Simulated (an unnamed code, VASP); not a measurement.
SiC: VASP beside the unnamed code

File INCAR:

```
PREC = Accurate ; ENCUT = 520
EDIFF = 1E-7 ; ISMEAR = 0
SIGMA = 0.05 ; LREAL = F
LASPH = T ; NELM = 60
ALGO = Normal ; ISIF = 2
LWAVE = F ; LCHARG = T
GGA = PE ; LELF = T
LVHAR = T ; NBANDS = 26
```

KPOINTS

```
Automatic mesh
0
Gamma
  10 10 3
```

POSCAR

```
SiC
1.0
   -3.0759982064      0.0000000000      0.0000000000
   -1.5379991032     -2.6638925888      0.0000000000
   -1.1534993274     -0.6659731472     10.0960000000
Si C
4 4
Direct
    0.1698958333      0.1698958333      0.6537500000
    0.2948958333      0.2948958333      0.1537500000
    0.4407291667      0.4407291667      0.9037500000
    0.5657291667      0.5657291667      0.4037500000
    0.1217708333      0.1217708333      0.8462500000
    0.2467708333      0.2467708333      0.3462500000
    0.6426041667      0.6426041667      0.0962500000
    0.5176041667      0.5176041667      0.5962500000
```

Input for the unnamed code:

```yaml
crystal:
  lattice:
    - [-3.0759982064, 0.0, 0.0]
    - [-1.5379991032, -2.6638925888, 0.0]
    - [-1.1534993274, -0.6659731472, 10.096]
  atoms:
    - { symbol: Si, position: [0.1698958333, 0.1698958333, 0.65375] }
    - { symbol: Si, position: [0.2948958333, 0.2948958333, 0.15375] }
    - { symbol: Si, position: [0.4407291667, 0.4407291667, 0.90375] }
    - { symbol: Si, position: [0.5657291667, 0.5657291667, 0.40375] }
    - { symbol: C, position: [0.1217708333, 0.1217708333, 0.84625] }
    - { symbol: C, position: [0.2467708333, 0.2467708333, 0.34625] }
    - { symbol: C, position: [0.6426041667, 0.6426041667, 0.09625] }
    - { symbol: C, position: [0.5176041667, 0.5176041667, 0.59625] }
basis:
  ecutwfc: 420
kpoints:
  mp_grid: { grid: [10, 10, 3] }
hamiltonian:
  xc: pbe
scf:
  occupations: { method: gaussian, width: 0.05 }
output:
  forces: true
  stress: true
  eigenvalues: true
```

Alike in both runs: task single point; functional PBE; k mesh 10 × 10 × 3; occupations gaussian, width 0.05 eV; no spin polarisation.

|  | VASP | unnamed code |
| --- | --- | --- |
| version | VASP 6.6.1 | unnamed code |
| potentials or method | VASP PAW PBE potentials, release 64 (Si, C) | scalar-relativistic, plane waves, PAW |
| plane-wave cutoff (eV) | 520 | 420 |
| valence electrons in the cell | 32 | 32 |

```tsv
	VASP	unnamed code	unnamed code less VASP
gap on the k mesh at the Fermi level (eV)	0.18	0.19	+0.006
least direct gap on the mesh (eV)	1.09	1.10	+0.008
pressure (GPa)	2.3	2.3	+0.04
traceless stress, the component that is largest in VASP (GPa)	3.95	3.94	-0.012
rms of the force components (eV/Å)	0.516	0.517	+0.0007
```

Atom by atom the forces differ by 0.004 eV/Å (rms over components).

Cost of the runs:

|  | VASP | unnamed code |
| --- | --- | --- |
| wall time | not given | 7.7 s |
| run on | 1 core | 2 threads |
| processor | AMD EPYC 9755 | Arm Neoverse V1 |
| launch command | `mpirun -np 1 vasp_std > vasp.out` | `dft run input.yaml --threads 2 --pin off --max-ram 5120MiB --backend cpu --events-out ev --progress --plain --runs-dir out` |

Each run was timed once on a shared host, so it is rough. A time includes anything else that the run computed. The unnamed code was a development build.
